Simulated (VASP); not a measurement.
Runs of VASP 6.6.1 on Al3Cu. The typed cell holds 4 atoms: a = 2.756 Å, b = 2.828 Å, c = 7.588 Å, α = 89.81°, β = 89.50°, γ = 89.72°. 

```tsv
k mesh	gap on the mesh (eV)	pressure (GPa)	largest force (eV/Å)
1 × 1 × 1	2.92	-15.3	7.11
2 × 2 × 1	none	2.2	0.30
6 × 6 × 2	none	(b)	0.79
4 × 4 × 2	none	(a)	0.27
```

Alike in all rows: task single point; level PBEsol; potentials or basis VASP PAW PBE potentials, release 64 (Al, Cu); no spin polarisation; cell as given; cutoff (eV) 520; smearing gaussian 0.1 eV.

Problem. Estimate the missing entries.

Solution. (a) -0.6; (b) -1.3.

Caveats: all runs use coarse meshes; the PAW data sets were made with another functional, which shifts forces and pressure a little.

A k mesh can miss the band edges.

A gap of «none» marks levels without a gap at the run's occupations.

Timing: 4 timed runs behind this (PBEsol single point; inputs of 4 atoms) took 2.9 to 22 s of wall time each, on one MPI rank of Intel Xeon 6975P-C (Granite Rapids). The hosts were shared, so the times are rough.
